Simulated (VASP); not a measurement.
Wanted: the native input for a VASP 6.6.1 run.

```
Task                   : single point
Functional             : PBE
Potentials or basis    : VASP PAW PBE potentials, release 64 (W_sv, Te, Co)
Cutoff                 : 600 eV
k mesh                 : 4 × 4 × 2
Occupations            : methfessel-paxton, width 0.005 eV
Spin                   : no spin polarisation
Dipole correction      : no
Further INCAR settings : ALGO = Normal; EDIFF = 1e-06; NBANDS = 38
```

The structure of CoTeW lies in POSCAR:

```
CoTeW
1.0
    5.2465680000      0.0000000000      0.0000000000
    0.0000000000      5.0552460000      0.0000000000
    0.0000000000      0.0000000000      8.8488810000
W Te Co
2 2 2
Direct
    0.0000000000      0.0000000000      0.5498000000
    0.5000000000      0.5000000000      0.4502000000
    0.0000000000      0.0000000000      0.0127000000
    0.5000000000      0.5000000000      0.9873000000
    0.0000000000      0.5000000000      0.2725000000
    0.5000000000      0.0000000000      0.7275000000
```

The input as run:

INCAR

```
PREC = Accurate ; ENCUT = 600
EDIFF = 1E-6 ; ISMEAR = 1
SIGMA = 0.005 ; LREAL = False
LASPH = True ; NELM = 120
ALGO = Normal ; ISIF = 2
LWAVE = False ; LCHARG = False
GGA = PE ; NBANDS = 38
GGA_COMPAT = False
```

KPOINTS

```
Automatic mesh
0
Gamma
  4 4 2
```

Potentials or basis: VASP PAW PBE potentials, release 64 (W_sv, Te, Co).

Launch:

```bash
$ cat potpaw_PBE.64/W_sv/POTCAR potpaw_PBE.64/Te/POTCAR potpaw_PBE.64/Co/POTCAR > POTCAR
$ mpirun -np 1 vasp_std > vasp.out
```

Results of the run:

The pressure is -18.0 GPa, the largest force is 1.528 eV/Å and the band gap on the k mesh is zero (bands 29 and 30 overlap by 0.55 eV).

Caveat: the cell stands under tension; spin-orbit coupling is left out, which moves the levels of the heavy elements; the run has no spin polarisation; forces of over 1 eV/Å act on the atoms, so gaps and moduli don't describe the material at rest.

Run time: 6.5 min on 1 thread of Intel(R) Xeon(R) Platinum 8259CL CPU @ 2.50GHz (Skylake/Cascade Lake), with other jobs on the host, peak memory 0.46 GiB.
